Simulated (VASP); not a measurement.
# Ti6SiO16 (a cell with a defect) in VASP: notebook

The runs below take Ti6SiO16 (a cell with a defect) through single point, with PBE.

All numbers are computed with VASP 6.6.1; they aren't measurements. Logs are shortened: lines on timing, memory, paths and dates and some standing lists are left out, and cuts for length are marked.

## (1) The cell of the first run

The cell holds a defect, 23 atoms: a = 6.567 Å, b = 6.567 Å, c = 5.927 Å, α = 90.00°, β = 90.00°, γ = 90.00°.

## (2) Single point, PBE

The input, INCAR:

```
PREC = Accurate
ENCUT = 520
EDIFF = 1E-6
ISMEAR = -1
SIGMA = 0.01
LREAL = False
LASPH = True
NELM = 120
ALGO = Normal
ISIF = 2
LWAVE = False
LCHARG = False
GGA = PE
NELECT = 176.0
NBANDS = 103
GGA_COMPAT = False
```

The input, KPOINTS:

```
Automatic mesh
0
Gamma
  1 1 1
  0.25 0.25 0.25
```

The input, POSCAR:

```
Ti6SiO16
1.0
    4.6435389800      4.6435389800      0.0000000000
   -4.6435389800      4.6435389800      0.0000000000
    0.0000000000      0.0000000000      5.9273749100
Ti O Si
6 16 1
Direct
   -0.0327365616      0.5010791360      0.0147822605
    0.4990602017      0.0010426315     -0.0037549506
    0.0007016200      0.0006542424      0.2527243548
    0.0291757000      0.5008224352      0.4917291456
    0.5014585879     -0.0003054782      0.5044774534
    0.0000220737      0.0007458751      0.7529041216
    0.1836993301      0.5011940268      0.2488192534
    0.6979075688      0.0011439551      0.2485572488
   -0.0010181889      0.1942087713      0.0040608196
    0.4978676845      0.7074724718     -0.0440409125
   -0.0024100153      0.8064123110      0.0031071090
    0.4967334203      0.2922557571     -0.0430566657
    0.2998487804     -0.0007413527      0.2513051768
    0.8107567345      0.4987451403      0.2527135575
    0.2061023939      0.5007683816      0.7430236938
    0.7092509644     -0.0004629013      0.7504963103
   -0.0004939121      0.1937096908      0.4981962580
    0.5025019732      0.7078647373      0.5425253251
   -0.0006525196      0.8061640090      0.4968631215
    0.5013880598      0.2925195645      0.5439391044
    0.2887660695      0.0007917453      0.7492878496
    0.7933266019      0.4996185043      0.7552142505
    0.5003910832      0.5005140497      0.7494312520
```

Potentials or basis: VASP PAW PBE potentials, release 64 (Ti_sv, O, Si).

Launch:

```sh
$ cat potpaw_PBE.64/Ti_sv/POTCAR potpaw_PBE.64/O/POTCAR potpaw_PBE.64/Si/POTCAR > POTCAR
$ mpirun -np 1 vasp_std > vasp.out
```

OUTCAR:

```text
PREC = Accurate
   ENCUT = 520
   EDIFF = 1E-6
   ISMEAR = -1
   LREAL = False
   LASPH = True
   NELM = 120
   ISIF = 2
   GGA = PE
   NELECT = 176.0

 ion  position               nearest neighbor table
   1  0.967  0.501  0.015-  14 1.75  22 1.92   7 1.99  11 2.02   9 2.03  15 2.25   4 2.86
   2  0.499  0.001  0.996-  12 1.93  10 1.94   8 1.99  13 2.00  16 2.01  21 2.01   5 2.91
   3  0.001  0.001  0.253-  17 1.93  19 1.93   9 1.95  11 1.95  13 1.96   8 1.99
   4  0.029  0.501  0.492-   7 1.76  15 1.89  19 2.01  14 2.02  17 2.03  22 2.20   1 2.86
   5  0.501  1.000  0.504-  18 1.93  20 1.94   8 1.99  16 2.00  13 2.00  21 2.01   2 2.91
   6  0.000  0.001  0.753-  21 1.90  16 1.91  11 1.96   9 1.96  17 1.97  19 1.98
   7  0.184  0.501  0.249-   4 1.76   1 1.99
   8  0.698  0.001  0.249-   2 1.99   3 1.99   5 1.99
   9  0.999  0.194  0.004-   3 1.95   6 1.96   1 2.03
  10  0.498  0.707  0.956-  23 1.83   2 1.94
  11  0.998  0.806  0.003-   3 1.95   6 1.96   1 2.02
  12  0.497  0.292  0.957-  23 1.84   2 1.93
  13  0.300  0.999  0.251-   3 1.96   2 2.00   5 2.00
  14  0.811  0.499  0.253-   1 1.75   4 2.02
  15  0.206  0.501  0.743-   4 1.89  23 1.93   1 2.25
  16  0.709  1.000  0.750-   6 1.91   5 2.00   2 2.01
  17  1.000  0.194  0.498-   3 1.93   6 1.97   4 2.03
  18  0.503  0.708  0.543-  23 1.83   5 1.93
  19  0.999  0.806  0.497-   3 1.93   6 1.98   4 2.01
  20  0.501  0.293  0.544-  23 1.83   5 1.94
  21  0.289  0.001  0.749-   6 1.90   2 2.01   5 2.01
  22  0.793  0.500  0.755-   1 1.92  23 1.92   4 2.20
  23  0.500  0.501  0.749-  10 1.83  20 1.83  18 1.83  12 1.84  22 1.92  15 1.93

  LATTYP: Found a simple tetragonal cell.
 ALAT       =     6.5669558029
 C/A-ratio  =     0.9026061828

  Lattice vectors:

 A1 = (   4.6435389800,   4.6435389800,   0.0000000000)
 A2 = (  -4.6435389800,   4.6435389800,   0.0000000000)
 A3 = (   0.0000000000,   0.0000000000,   5.9273749100)

Analysis of symmetry for initial positions (statically):
=====================================================================
 Subroutine PRICEL returns:
 Original cell was already a primitive cell.

 Routine SETGRP: Setting up the symmetry group for a
 simple tetragonal supercell.

 Subroutine GETGRP returns: Found  1 space group operations
 (whereof  1 operations were pure point group operations)
 out of a pool of 16 trial point group operations.

The static configuration has the point symmetry C_1 .

Analysis of symmetry for dynamics (positions and initial velocities):
=====================================================================
 Subroutine PRICEL returns:
 Original cell was already a primitive cell.

 Routine SETGRP: Setting up the symmetry group for a
 simple tetragonal supercell.

 Subroutine GETGRP returns: Found  1 space group operations
 (whereof  1 operations were pure point group operations)
 out of a pool of 16 trial point group operations.

The dynamic configuration has the point symmetry C_1 .

 Subroutine INISYM returns: Found  1 space group operations
 (whereof  1 operations are pure point group operations),
 and found     1 'primitive' translations

----------------------------------------------------------------------------------------

                                     Primitive cell

  volume of cell :     255.6175

  direct lattice vectors                    reciprocal lattice vectors
     4.643538980  4.643538980  0.000000000     0.107676495  0.107676495  0.000000000
    -4.643538980  4.643538980  0.000000000    -0.107676495  0.107676495  0.000000000
     0.000000000  0.000000000  5.927374910     0.000000000  0.000000000  0.168708748

  length of vectors
     6.566955803  6.566955803  5.927374910     0.152277559  0.152277559  0.168708748

  position of ions in fractional coordinates (direct lattice)
     0.967263438  0.501079136  0.014782260
     0.499060202  0.001042631  0.996245049
     0.000701620  0.000654242  0.252724355
     0.029175700  0.500822435  0.491729146
     0.501458588  0.999694522  0.504477453
     0.000022074  0.000745875  0.752904122
[... 15 lines left out ...]
     0.793326602  0.499618504  0.755214251
     0.500391083  0.500514050  0.749431252

  ion indices of the primitive-cell ions
   primitive index   ion index
                 1           1
                 2           2
                 3           3
                 4           4
                 5           5
                 6           6
[... 15 lines left out ...]
                22          22
                23          23

----------------------------------------------------------------------------------------

 KPOINTS: Automatic mesh

Automatic generation of k-mesh.
 Grid dimensions read from file:
 generate k-points for:    1    1    1

 Generating k-lattice:

  Cartesian coordinates                     Fractional coordinates (reciprocal lattice)
     0.107676495  0.107676495  0.000000000     1.000000000  0.000000000  0.000000000
    -0.107676495  0.107676495  0.000000000     0.000000000  1.000000000  0.000000000
     0.000000000  0.000000000  0.168708748     0.000000000  0.000000000  1.000000000

  Length of vectors
     0.152277559  0.152277559  0.168708748

  Shift w.r.t. Gamma in fractional coordinates (k-lattice)
     0.250000000  0.250000000  0.250000000

 Subroutine IBZKPT returns following result:
 ===========================================

 Found      4 irreducible k-points:

 Following reciprocal coordinates:
            Coordinates               Weight
  0.250000  0.250000  0.250000      2.000000
 -0.250000  0.250000  0.250000      2.000000
 -0.250000 -0.250000  0.250000      2.000000
  0.250000 -0.250000  0.250000      2.000000
   k-points           NKPTS =      4   k-points in BZ     NKDIM =      4   number of bands    NBANDS=    103
   number of dos      NEDOS =    301   number of ions     NIONS =     23
   total plane-waves  NPLWV = 120000
   dimension x,y,z NGX =    50 NGY =   50 NGZ =   48
   dimension x,y,z NGXF=   100 NGYF=  100 NGZF=   96
   ions per type =               6  16   1
   NGX,Y,Z   is equivalent  to a cutoff of  12.66, 12.66, 13.46 a.u.
   NGXF,Y,Z  is equivalent  to a cutoff of  25.32, 25.32, 26.93 a.u.
 SYSTEM =  unknown system
   PREC   = accura    normal or accurate (medium, high low for compatibility)
   ISTART =      0    job   : 0-new  1-cont  2-samecut
   ICHARG =      2    charge: 1-file 2-atom 10-const
   ISPIN  =      1    spin polarized calculation?
   LNONCOLLINEAR =      F non collinear calculations
   LSORBIT =      F    spin-orbit coupling
   LASPH  =      T    aspherical Exc in radial PAW
   ENCUT  =  520.0 eV  38.22 Ry    6.18 a.u.  12.21 12.21 11.02*2*pi/ulx,y,z
   NELM   =    120;   NELMIN=  2; NELMDL= -5     # of ELM steps
   EDIFF  = 0.1E-05   stopping-criterion for ELM
   LREAL  =      F    real-space projection
   EDIFFG = 0.1E-04   stopping-criterion for IOM
   NSW    =      0    number of steps for IOM
   IBRION =     -1    ionic relax: 0-MD 1-quasi-New 2-CG
   NFREE  =      0    steps in history (QN), initial steepest desc. (CG)
   ISIF   =      2    stress and relaxation
   ISYM   =      2    0-nonsym 1-usesym 2-fastsym
   POTIM  = 0.5000    time-step for ionic-motion
   TEBEG  =    0.0;   TEEND  =   0.0 temperature during run
   PSTRESS=    0.0 pullay stress
   NELECT =     176.0000    total number of electrons
   NUPDOWN=      -1.0000    fix difference up-down
   EMIN   =  10.00;   EMAX   =-10.00  energy-range for DOS
   EFERMI =   0.00;   METHOD = LEGACY
   ISMEAR =    -1;   SIGMA  =   0.01  broadening in eV -4-tet -1-fermi 0-gaus
   EFERMI_NEDOS =   21; number of points for ismear=-14 and -15
   IALGO  =     38    algorithm
   IMIX   =      4    mixing-type and parameters
     AMIX     =   0.40;   BMIX     =  1.00
     AMIX_MAG =   1.60;   BMIX_MAG =  1.00
  volume/ion in A,a.u.               =      11.11        75.00
  Fermi-wavevector in a.u.,A,eV,Ry     =   1.445602  2.731792 28.432996  2.089766
  Thomas-Fermi vector in A             =   2.563766
   LORBIT       =      0    0 simple, 1 ext, 2 COOP (PROOUT), +10 PAW based schemes
   GGA     = PE    functional components
   LHFCALC =     F    Hartree Fock is set to
   AEXX    =    0.0000 exact exchange contribution
   IVDW    =     0    specifies the selected vdW correction
   LEPSILON=     F    determine dielectric tensor
   LRPA    =     F    only Hartree local field effects (RPA)
 non-spin polarized calculation
  energy-cutoff  :      520.00
  volume of cell :      255.62
 maximum number of plane-waves:      6869
 NGX is ok and might be reduce to    50
   NGX = 25   NGY = 25   NGZ = 23

 number of electron     175.9999975 magnetization

 Free energy of the ion-electron system (eV)
  ---------------------------------------------------
  ext. energy  EPLUGINS =         0.00000000
  ---------------------------------------------------
  free energy    TOTEN  =      -173.84693725 eV

  energy without entropy =     -173.84693725  energy(sigma->0) =     -173.84693725

 E-fermi :   4.6588     XC(G=0): -10.9874

 val. band max:        4.2745890191   @ k =  -0.2500  -0.2500   0.2500
 cond. band min:       5.6108774622   @ k =   0.2500  -0.2500   0.2500
 fundamental gap:      1.3362884431
 Fermi energy:         4.6587984246

 k-point     1 :       0.2500    0.2500    0.2500
  band No.  band energies     occupation
      1     -53.7072      2.00000
      2     -53.5414      2.00000
      3     -52.9859      2.00000
      4     -52.9453      2.00000
      5     -52.9145      2.00000
      6     -52.8867      2.00000
[... 92 lines left out ...]
     99       6.9584      0.00000
    100       7.0031      0.00000

 k-point     2 :      -0.2500    0.2500    0.2500
  band No.  band energies     occupation
      1     -53.7072      2.00000
      2     -53.5414      2.00000
      3     -52.9859      2.00000
      4     -52.9453      2.00000
      5     -52.9145      2.00000
      6     -52.8867      2.00000
[... 92 lines left out ...]
     99       6.9666      0.00000
    100       7.0811      0.00000

 k-point     3 :      -0.2500   -0.2500    0.2500
  band No.  band energies     occupation
      1     -53.7072      2.00000
      2     -53.5414      2.00000
      3     -52.9859      2.00000
      4     -52.9453      2.00000
      5     -52.9145      2.00000
      6     -52.8867      2.00000
[... 92 lines left out ...]
     99       6.9668      0.00000
    100       7.0869      0.00000

 k-point     4 :       0.2500   -0.2500    0.2500
  band No.  band energies     occupation
      1     -53.7072      2.00000
      2     -53.5414      2.00000
      3     -52.9859      2.00000
      4     -52.9453      2.00000
      5     -52.9145      2.00000
      6     -52.8867      2.00000
[... 92 lines left out ...]
     99       6.9609      0.00000
    100       7.0075      0.00000
 [bands above 100 left out]

------------------------ aborting loop because EDIFF is reached ----------------------------------------

  FORCE on cell =-STRESS in cart. coord.  units (eV):
  Direction    XX          YY          ZZ          XY          YZ          ZX
  --------------------------------------------------------------------------------------
  -------------------------------------------------------------------------------------
  Total       30.1814538     30.0892753     42.3137338      8.1677352     -0.2111727      0.1210302
  in kB      189.1734365    188.5956739    265.2169934     51.1943045     -1.3236029      0.7586018
  external PRESSURE =     214.3287013 kB  Pullay stress =       0.0000000 kB

 VOLUME and BASIS-vectors are now :
 -----------------------------------------------------------------------------
  energy-cutoff  :      520.00
  volume of cell :      255.62
      direct lattice vectors                 reciprocal lattice vectors
     4.643538980  4.643538980  0.000000000     0.107676495  0.107676495  0.000000000
    -4.643538980  4.643538980  0.000000000    -0.107676495  0.107676495  0.000000000
     0.000000000  0.000000000  5.927374910     0.000000000  0.000000000  0.168708748

 POSITION                                       TOTAL-FORCE (eV/Angst)
 -----------------------------------------------------------------------------------
      2.16474      6.81831      0.08762         0.067240      0.019507     -0.118674
      2.31256      2.32225      5.90512         0.008719     -0.038252     -0.009049
      0.00022      0.00630      1.49799        -0.012686     -0.024594     -0.028926
     -2.19011      2.46107      2.91466        -0.035617     -0.056476      0.065344
     -2.31358      6.97066      2.99023        -0.016536      0.021626     -0.034751
     -0.00336      0.00357      4.46275        -0.005466     -0.024921     -0.023321
[... 15 lines left out ...]
      1.36384      6.00384      4.47644        -0.004046      0.004889     -0.007675
     -0.00057      4.64774      4.44216        -0.001579     -0.005276      0.010957
 -----------------------------------------------------------------------------------
    total drift:                               -0.000991      0.000554      0.000749

  FREE ENERGIE OF THE ION-ELECTRON SYSTEM (eV)
  ---------------------------------------------------
  free  energy   TOTEN  =      -173.8469372483 eV

  energy  without entropy=     -173.8469372483  energy(sigma->0) =     -173.84693725
```

Run time: 9.6 min. Hardware: 1 thread of Intel Xeon 8481C, shared host; peak memory 0.37 GiB.

What came out:

```yaml
Free_energy: -173.8469 eV
Largest_force: 0.158 eV/Å
```

Forces on the atoms (eV/Å):
```
Ti   0.067  0.020 -0.119
Ti   0.009 -0.038 -0.009
Ti  -0.013 -0.025 -0.029
Ti  -0.036 -0.056  0.065
Ti  -0.017  0.022 -0.035
Ti  -0.005 -0.025 -0.023
O    0.091  0.067 -0.079
O    0.033  0.006  0.065
O   -0.026  0.015 -0.038
O    0.014 -0.012  0.009
O    0.034 -0.013  0.040
O    0.014  0.047 -0.004
O   -0.017  0.019 -0.032
O   -0.108 -0.065  0.095
O    0.019  0.005  0.037
O   -0.031  0.041  0.039
O   -0.028  0.048 -0.024
O   -0.021 -0.043  0.010
O   -0.009 -0.003  0.063
O   -0.022  0.013 -0.025
O    0.057 -0.021 -0.010
O   -0.004  0.005 -0.008
Si  -0.002 -0.005  0.011
```

Levels at points of the mesh, in eV from the Fermi level:
| k point | band 85 | band 86 | band 87 | band 88 | band 89 | band 90 | band 91 | band 92 |
| --- | --- | --- | --- | --- | --- | --- | --- | --- |
| (0.25, 0.25, 0.25) | -0.98 | -0.93 | -0.81 | -0.39 | 0.95 | 1.18 | 1.26 | 1.36 |

Caveat: the cell carries a net charge on a neutralising background, which shifts energy and pressure; the cell is charged against a uniform background, so pressure and absolute levels hang on convention.

## (3) Single point, PBE

The input, INCAR:

```
ALGO = Normal
EDIFF = 1E-6
ENCUT = 520
GGA = PE
GGA_COMPAT = False
ISIF = 2
ISMEAR = -1
LASPH = True
LCHARG = False
LREAL = False
LWAVE = False
NBANDS = 103
NELECT = 176.0
NELM = 120
PREC = Accurate
SIGMA = 0.01
```

KPOINTS is that of step 2.

The input, POSCAR:

```
Ti6SiO16
1.0
    4.6435389800      4.6435389800      0.0000000000
   -4.6435389800      4.6435389800      0.0000000000
    0.0000000000      0.0000000000      5.9273749100
Ti O Si
6 16 1
Direct
   -0.0319788421      0.5012601402     -0.0077830407
    0.5007763497     -0.0009885779      0.0060684537
    0.0014425420      0.0018237168      0.2555755327
    0.0327449604      0.5015658337      0.5157217228
    0.5023982807      0.0010748268      0.4975266530
    0.0024872193      0.0003410115      0.7551872571
    0.2048346109      0.5011441726      0.2556502707
    0.7096639038     -0.0003094622      0.2510591995
   -0.0011873487      0.1935677732     -0.0004978595
    0.5000104468      0.7085259786      0.0438619126
   -0.0021393166      0.8060354433     -0.0017049706
    0.4986965782      0.2936585664      0.0457755759
    0.2895327262      0.0007135721      0.2510176971
    0.7931955597      0.4986021459      0.2463264130
    0.1877510889      0.4990813063      0.7555994126
    0.6984109564      0.0008742255      0.7503051633
    0.0012930870      0.1942439816      0.5056764665
    0.5004001280      0.7064201494      0.4567995177
    0.0011958551      0.8065768407      0.5040617551
    0.4990747380      0.2914843626      0.4588796965
    0.3005054994     -0.0008439684      0.7520659765
    0.8145579301      0.5011736759      0.7487830730
    0.4992224702      0.4999464869      1.2511120205
```

Potentials or basis: VASP PAW PBE potentials, release 64 (Ti_sv, O, Si).

Launch:

```sh
$ cat potpaw_PBE.64/Ti_sv/POTCAR potpaw_PBE.64/O/POTCAR potpaw_PBE.64/Si/POTCAR > POTCAR
$ mpirun -np 1 vasp_std > vasp.out
```

Run time: 4 min. Hardware: 1 thread of AMD EPYC (Zen 3), shared host; peak memory 0.34 GiB.

The run converged. Its results:

| Quantity | Value |
| --- | --- |
| Free energy | -173.8449 eV |
| Largest force | 0.169 eV/Å |

Forces in eV/Å, atoms in the order of the input:
```
Ti   0.078  0.036  0.106
Ti  -0.038  0.027 -0.061
Ti   0.006 -0.040 -0.054
Ti  -0.032 -0.094 -0.137
Ti  -0.003 -0.066  0.006
Ti  -0.011 -0.032 -0.030
O    0.049  0.011 -0.010
O   -0.013  0.055  0.046
O   -0.058  0.038 -0.032
O   -0.015 -0.048 -0.004
O   -0.001  0.023  0.071
O    0.003 -0.011 -0.031
O    0.039 -0.022  0.001
O   -0.053  0.006  0.020
O    0.034  0.083  0.061
O    0.041  0.021  0.075
O   -0.018  0.028 -0.039
O    0.001  0.003  0.029
O    0.031 -0.015  0.063
O    0.012  0.049 -0.001
O   -0.008  0.018 -0.022
O   -0.041 -0.068 -0.062
Si  -0.004 -0.002  0.003
```

Levels at points of the mesh, in eV from the Fermi level:
| k point | band 84 | band 85 | band 86 | band 87 | band 88 | band 89 | band 90 | band 91 | band 92 | band 93 |
| --- | --- | --- | --- | --- | --- | --- | --- | --- | --- | --- |
| (0.25, 0.25, 0.25) | -1.14 | -0.94 | -0.91 | -0.82 | -0.38 | 0.97 | 1.21 | 1.23 | 1.38 | 1.51 |

Caveat: the cell carries a net charge on a neutralising background, which shifts energy and pressure; the cell is charged against a uniform background, so pressure and absolute levels hang on convention.
